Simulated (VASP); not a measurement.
# TaTeS in VASP: notebook

TaTeS is run at these levels: PBE+D3(BJ); tasks: relaxation of the atoms, single point.

Program: VASP 6.6.1. These are calculated values, not measurements. Logs are shortened: lines on timing, memory, paths and dates and some standing lists are left out, and cuts for length are marked.

## Step 1: The cell of the first run

The cell holds a slab with vacuum, 3 atoms: a = 3.636 Å, b = 3.636 Å, c = 32.000 Å, α = 90.00°, β = 90.00°, γ = 120.00°.

## Step 2: Relaxation of the atoms, PBE+D3(BJ) (biaxial strain +0.040)

Input file INCAR:

```
PREC     = Accurate       # precision mode
ENCUT    = 520            # plane-wave cutoff, eV
EDIFF    = 1E-6           # SCF threshold, eV
ISMEAR   = 0              # smearing method
SIGMA    = 0.1            # smearing width, eV
LREAL    = False          # projectors in reciprocal space
LASPH    = True           # aspherical terms in the spheres
NELM     = 100            # most SCF steps
ALGO     = Normal         # electronic algorithm
ISIF     = 2              # what is computed and relaxed
LWAVE    = False          # write WAVECAR
LCHARG   = False          # write CHGCAR
LDIPOL   = True         
IDIPOL   = 3            
DIPOL    = 0.5 0.5 0.500
GGA      = PE             # functional
IVDW     = 12             # dispersion correction
IBRION   = 2              # ionic algorithm
NSW      = 60             # ionic steps
EDIFFG   = -0.01          # ionic threshold
```

Input file KPOINTS:

```
Automatic mesh
0
Gamma
  15 15 1
```

Input file POSCAR:

```
TaTeS
1.0
    3.6363189087      0.0000000000      0.0000000000
   -1.8181594543      3.1491445512      0.0000000000
    0.0000000000      0.0000000000     32.0000000000
Ta S Te
1 1 1
Direct
    0.0000000000      0.0000000000      0.5055223734
    0.3333333333      0.6666666667      0.5497338805
    0.6666666667      0.3333333333      0.4447437461
```

Potentials or basis: VASP PAW PBE potentials, release 64 (Ta_pv, S, Te).

Command:

```
> cat potpaw_PBE.64/Ta_pv/POTCAR potpaw_PBE.64/S/POTCAR potpaw_PBE.64/Te/POTCAR > POTCAR
> mpirun -np 1 vasp_std > vasp.out
```

OUTCAR:

```text
PREC = Accurate
   ENCUT = 520
   EDIFF = 1E-6
   ISMEAR = 0
   LREAL = False
   LASPH = True
   NELM = 100
   ISIF = 2
   GGA = PE
   IVDW = 12
   IBRION = 2
   NSW = 60
   EDIFFG = -0.01
 IVDW          = 12

 ion  position               nearest neighbor table
   1  0.000  0.000  0.506-   2 2.53   2 2.53   2 2.53   3 2.86   3 2.86   3 2.86
   2  0.333  0.667  0.550-   1 2.53   1 2.53   1 2.53
   3  0.667  0.333  0.445-   1 2.86   1 2.86   1 2.86

  LATTYP: Found a hexagonal cell.
 ALAT       =     3.6363189087
 C/A-ratio  =     8.8001082423

  Lattice vectors:

 A1 = (   3.6363189087,   0.0000000000,   0.0000000000)
 A2 = (  -1.8181594543,   3.1491445512,   0.0000000000)
 A3 = (   0.0000000000,   0.0000000000,  32.0000000000)

Analysis of symmetry for initial positions (statically):
=====================================================================
 Subroutine PRICEL returns:
 Original cell was already a primitive cell.

 Routine SETGRP: Setting up the symmetry group for a
 hexagonal supercell.

 Subroutine GETGRP returns: Found  6 space group operations
 (whereof  6 operations were pure point group operations)
 out of a pool of 24 trial point group operations.

The static configuration has the point symmetry C_3v.

Analysis of symmetry for dynamics (positions and initial velocities):
=====================================================================
 Subroutine PRICEL returns:
 Original cell was already a primitive cell.

 Routine SETGRP: Setting up the symmetry group for a
 hexagonal supercell.

 Subroutine GETGRP returns: Found  6 space group operations
 (whereof  6 operations were pure point group operations)
 out of a pool of 24 trial point group operations.

The dynamic configuration has the point symmetry C_3v.

 Subroutine INISYM returns: Found  6 space group operations
 (whereof  6 operations are pure point group operations),
 and found     1 'primitive' translations

----------------------------------------------------------------------------------------

                                     Primitive cell

  volume of cell :     366.4414

  direct lattice vectors                    reciprocal lattice vectors
     3.636318909  0.000000000  0.000000000     0.275003383  0.158773277  0.000000000
    -1.818159454  3.149144551  0.000000000     0.000000000  0.317546554  0.000000000
     0.000000000  0.000000000 32.000000000     0.000000000  0.000000000  0.031250000

  length of vectors
     3.636318909  3.636318909 32.000000000     0.317546554  0.317546554  0.031250000

  position of ions in fractional coordinates (direct lattice)
     0.000000000  0.000000000  0.505522373
     0.333333333  0.666666667  0.549733880
     0.666666667  0.333333333  0.444743746

  ion indices of the primitive-cell ions
   primitive index   ion index
                 1           1
                 2           2
                 3           3

----------------------------------------------------------------------------------------

 KPOINTS: Automatic mesh

Automatic generation of k-mesh.
 Grid dimensions read from file:
 generate k-points for:   15   15    1

 Generating k-lattice:

  Cartesian coordinates                     Fractional coordinates (reciprocal lattice)
     0.018333559  0.010584885  0.000000000     0.066666667  0.000000000  0.000000000
     0.000000000  0.021169770  0.000000000     0.000000000  0.066666667  0.000000000
     0.000000000  0.000000000  0.031250000     0.000000000  0.000000000  1.000000000

  Length of vectors
     0.021169770  0.021169770  0.031250000

  Shift w.r.t. Gamma in fractional coordinates (k-lattice)
     0.000000000  0.000000000  0.000000000

 Subroutine IBZKPT returns following result:
 ===========================================

 Found     27 irreducible k-points:

 Following reciprocal coordinates:
            Coordinates               Weight
  0.000000  0.000000  0.000000      1.000000
  0.066667 -0.000000  0.000000      6.000000
  0.133333 -0.000000  0.000000      6.000000
  0.200000 -0.000000  0.000000      6.000000
  0.266667 -0.000000  0.000000      6.000000
  0.333333  0.000000  0.000000      6.000000
[... 16 lines left out ...]
  0.333333  0.200000  0.000000     12.000000
  0.400000  0.200000  0.000000      6.000000
 [... further k-points ...]
   k-points           NKPTS =     27   k-points in BZ     NKDIM =     27   number of bands    NBANDS=     15
   number of dos      NEDOS =    301   number of ions     NIONS =      3
   total plane-waves  NPLWV = 188160
   dimension x,y,z NGX =    28 NGY =   28 NGZ =  240
   dimension x,y,z NGXF=    56 NGYF=   56 NGZF=  480
   ions per type =               1   1   1
   NGX,Y,Z   is equivalent  to a cutoff of  12.80, 12.80, 12.47 a.u.
   NGXF,Y,Z  is equivalent  to a cutoff of  25.60, 25.60, 24.94 a.u.
 SYSTEM =  unknown system
   PREC   = accura    normal or accurate (medium, high low for compatibility)
   ISTART =      0    job   : 0-new  1-cont  2-samecut
   ICHARG =      2    charge: 1-file 2-atom 10-const
   ISPIN  =      1    spin polarized calculation?
   LNONCOLLINEAR =      F non collinear calculations
   LSORBIT =      F    spin-orbit coupling
   LASPH  =      T    aspherical Exc in radial PAW
   ENCUT  =  520.0 eV  38.22 Ry    6.18 a.u.   6.76  6.76 59.50*2*pi/ulx,y,z
   NELM   =    100;   NELMIN=  2; NELMDL= -5     # of ELM steps
   EDIFF  = 0.1E-05   stopping-criterion for ELM
   LREAL  =      F    real-space projection
   EDIFFG = -.1E-01   stopping-criterion for IOM
   NSW    =     60    number of steps for IOM
   IBRION =      2    ionic relax: 0-MD 1-quasi-New 2-CG
   NFREE  =      1    steps in history (QN), initial steepest desc. (CG)
   ISIF   =      2    stress and relaxation
   ISYM   =      2    0-nonsym 1-usesym 2-fastsym
   POTIM  = 0.5000    time-step for ionic-motion
   TEBEG  =    0.0;   TEEND  =   0.0 temperature during run
   PSTRESS=    0.0 pullay stress
   NELECT =      23.0000    total number of electrons
   NUPDOWN=      -1.0000    fix difference up-down
   EMIN   =  10.00;   EMAX   =-10.00  energy-range for DOS
   EFERMI =   0.00;   METHOD = LEGACY
   ISMEAR =     0;   SIGMA  =   0.10  broadening in eV -4-tet -1-fermi 0-gaus
   EFERMI_NEDOS =   21; number of points for ismear=-14 and -15
   IALGO  =     38    algorithm
   IMIX   =      4    mixing-type and parameters
     AMIX     =   0.40;   BMIX     =  1.00
     AMIX_MAG =   1.60;   BMIX_MAG =  1.00
  volume/ion in A,a.u.               =     122.15       824.29
  Fermi-wavevector in a.u.,A,eV,Ry     =   0.650603  1.229461  5.759129  0.423284
  Thomas-Fermi vector in A             =   1.719934
   LORBIT       =      0    0 simple, 1 ext, 2 COOP (PROOUT), +10 PAW based schemes
   GGA     = PE    functional components
   LHFCALC =     F    Hartree Fock is set to
   AEXX    =    0.0000 exact exchange contribution
   IVDW    =    12    specifies the selected vdW correction
   LEPSILON=     F    determine dielectric tensor
   LRPA    =     F    only Hartree local field effects (RPA)
 conjugate gradient relaxation of ions
 non-spin polarized calculation
 Gauss-broadening in eV      SIGMA  =   0.10
  energy-cutoff  :      520.00
  volume of cell :      366.44
 maximum number of plane-waves:      9906
 NGX is ok and might be reduce to    28
   NGX = 13   NGY = 13   NGZ =119

--------------------------------------- Ionic step        1  -------------------------------------------

 number of electron      23.0000000 magnetization

 Free energy of the ion-electron system (eV)
  ---------------------------------------------------
  ext. energy  EPLUGINS =         0.00000000
  ---------------------------------------------------
  free energy    TOTEN  =       -20.91565128 eV

  energy without entropy =      -20.90095412  energy(sigma->0) =      -20.90830270

------------------------ aborting loop because EDIFF is reached ----------------------------------------

 Edisp (eV)   -0.90357

 E8    (eV) :    -0.4377

  FORCE on cell =-STRESS in cart. coord.  units (eV):
  Direction    XX          YY          ZZ          XY          YZ          ZX
  --------------------------------------------------------------------------------------
  -------------------------------------------------------------------------------------
  Total      -3.58590    -3.58590    -2.38165    -0.00000     0.00000     0.00000
  in kB     -15.67849   -15.67849   -10.41319    -0.00000     0.00000     0.00000
  external pressure =      -13.92 kB  Pullay stress =        0.00 kB
[... 186 lines left out ...]
  energy  without entropy=      -21.8493269674  energy(sigma->0) =      -21.85711732

--------------------------------------- Ionic step        6  -------------------------------------------

 number of electron      23.0000000 magnetization

 dipolmoment           0.000000      0.000000      0.044386 electrons x Angstroem

 Free energy of the ion-electron system (eV)
  ---------------------------------------------------
  ext. energy  EPLUGINS =         0.00000000
  ---------------------------------------------------
  free energy    TOTEN  =       -20.94913295 eV

  energy without entropy =      -20.93353341  energy(sigma->0) =      -20.94133318

 E-fermi :  -2.5272     XC(G=0):  -2.3248

 val. band max:       -2.5464125672   @ k =   0.4000   0.1333   0.0000
 cond. band min:      -2.4984571709   @ k =   0.2000   0.1333   0.0000
 fundamental gap:      0.0479553964
 Fermi energy:        -2.5272077850

 k-point     1 :       0.0000    0.0000    0.0000
  band No.  band energies     occupation
      1     -37.9824      2.00000
      2     -37.9824      2.00000
      3     -37.9208      2.00000
      4     -16.5540      2.00000
      5     -14.8032      2.00000
      6      -8.1722      2.00000
      7      -6.4195      2.00000
      8      -6.4195      2.00000
      9      -5.0973      2.00000
     10      -2.5926      1.64494
     11      -2.5926      1.64494
     12      -2.3345      0.00644
     13      -2.3345      0.00644
     14      -1.8988      0.00000
     15       0.7939      0.00000
[... 397 lines left out ...]
 k-point    24 :       0.4000    0.2000    0.0000
  band No.  band energies     occupation
      1     -38.0864      2.00000
      2     -38.0357      2.00000
      3     -37.8966      2.00000
      4     -15.5674      2.00000
      5     -13.4260      2.00000
      6      -8.3215      2.00000
      7      -7.3284      2.00000
      8      -6.6266      2.00000
      9      -6.1692      2.00000
     10      -5.6200      2.00000
     11      -5.2745      2.00000
     12      -2.2236      0.00002
     13      -1.1593      0.00000
     14      -0.9671      0.00000
     15       0.4740      0.00000

 [... further k-points ...]

------------------------ aborting loop because EDIFF is reached ----------------------------------------

 vacuum level on the upper side and lower side of the slab       (xc-potential included)         0.272        -0.434

 Edisp (eV)   -0.91580

 E8    (eV) :    -0.4438

  FORCE on cell =-STRESS in cart. coord.  units (eV):
  Direction    XX          YY          ZZ          XY          YZ          ZX
  --------------------------------------------------------------------------------------
  -------------------------------------------------------------------------------------
  Total      -2.43154    -2.43154     0.00981    -0.00000     0.00000     0.00000
  in kB     -10.63132   -10.63132     0.04289    -0.00000     0.00000     0.00000
  external pressure =       -7.07 kB  Pullay stress =        0.00 kB
[... 18 lines left out ...]
  FREE ENERGIE OF THE ION-ELECTRON SYSTEM (eV)
  ---------------------------------------------------
  free  energy   TOTEN  =       -21.8649322522 eV

  energy  without entropy=      -21.8493327206  energy(sigma->0) =      -21.85713249

 reached required accuracy - stopping structural energy minimisation

 vacuum level on the upper side and lower side of the slab         2.352         1.638
```

Wall time 8.4 min (1 thread of AMD EPYC 7R43 (Zen 3), shared host); peak memory 0.57 GiB.

Results:

| Quantity | Value |
| --- | --- |
| Free energy | -21.8649 eV |
| Energy gained by relaxing | 15.2 meV/atom |
| Ionic steps | 6 |
| Largest force after relaxing | 0.009 eV/Å |
| Dispersion energy per atom | -0.305 eV |

Forces on the atoms (eV/Å):
```
Ta   0.000  0.000 -0.001
S    0.000  0.000  0.009
Te   0.000  0.000 -0.008
```

Step by step:
| step | energy change (eV) | largest force (eV/Å) | pressure (GPa) |
| --- | --- | --- | --- |
| 1 | 0.0000 | 0.7644 | -1.39 |
| 2 | -0.0364 | 0.3304 | -1.03 |
| 3 | -0.0455 | 0.0707 | -0.73 |
| 4 | -0.0455 | 0.0740 | -0.71 |
| 5 | -0.0457 | 0.0252 | -0.70 |
| 6 | -0.0457 | 0.0086 | -0.71 |

Final structure:
```
CELL_PARAMETERS angstrom
3.63632 0.00000 0.00000
-1.81816 3.14914 0.00000
0.00000 0.00000 32.00000
ATOMIC_POSITIONS crystal
Ta 0.00000 0.00000 0.50571
S 0.33333 0.66667 0.54767
Te 0.66667 0.33333 0.44662
```

Caveat: the cell differs from its parent crystal (biaxial strain +0.040); spin-orbit coupling is left out, which moves the levels of the heavy elements.

## Step 3: Single point, PBE+D3(BJ) (biaxial strain +0.070, then relaxed in part)

Input file INCAR:

```
PREC     = Accurate       # precision mode
ENCUT    = 520            # plane-wave cutoff, eV
EDIFF    = 1E-6           # SCF threshold, eV
ISMEAR   = 0              # smearing method
SIGMA    = 0.1            # smearing width, eV
LREAL    = F              # projectors in reciprocal space
LASPH    = T              # aspherical terms in the spheres
NELM     = 100            # most SCF steps
ALGO     = Normal         # electronic algorithm
ISIF     = 2              # what is computed and relaxed
LWAVE    = F              # write WAVECAR
LCHARG   = F              # write CHGCAR
LDIPOL   = T            
IDIPOL   = 3            
DIPOL    = 0.5 0.5 0.500
GGA      = PE             # functional
IVDW     = 12             # dispersion correction
NBANDS   = 18             # bands
```

KPOINTS is that of step 2.

Input file POSCAR:

```
TaTeS
1.0
    3.7412127234      0.0000000000      0.0000000000
   -1.8706063617      3.2399852595      0.0000000000
    0.0000000000      0.0000000000     32.0000000000
Ta S Te
1 1 1
Direct
    0.0000000000      0.0000000000      0.5058103451
    0.3333333333      0.6666666667      0.5460759011
    0.6666666667      0.3333333333      0.4481137538
```

Potentials or basis: VASP PAW PBE potentials, release 64 (Ta_pv, S, Te).

Command:

```
> cat potpaw_PBE.64/Ta_pv/POTCAR potpaw_PBE.64/S/POTCAR potpaw_PBE.64/Te/POTCAR > POTCAR
> mpirun -np 1 vasp_std > vasp.out
```

It took 6.3 min on 1 thread of AMD EPYC 7R43 (Zen 3), shared host; peak memory 0.56 GiB.

Results (log left out):

```yaml
Free_energy: -21.6851 eV
Largest_force: 0.017 eV/Å
Dispersion_energy_per_atom: -0.291 eV
```

Forces in eV/Å, atoms in the order of the input:
```
Ta   0.000  0.000  0.011
S    0.000  0.000  0.006
Te   0.000  0.000 -0.017
```

Levels at points of the mesh, in eV from the Fermi level:
```tsv
k point	band 9	band 10	band 11	band 12	band 13	band 14
(0.00, 0.00, 0.00)	-2.30	-0.17	-0.17	-0.07	-0.07	0.74
```

Caveat: the cell differs from its parent crystal (biaxial strain +0.070, then relaxed in part); spin-orbit coupling is left out, which moves the levels of the heavy elements.
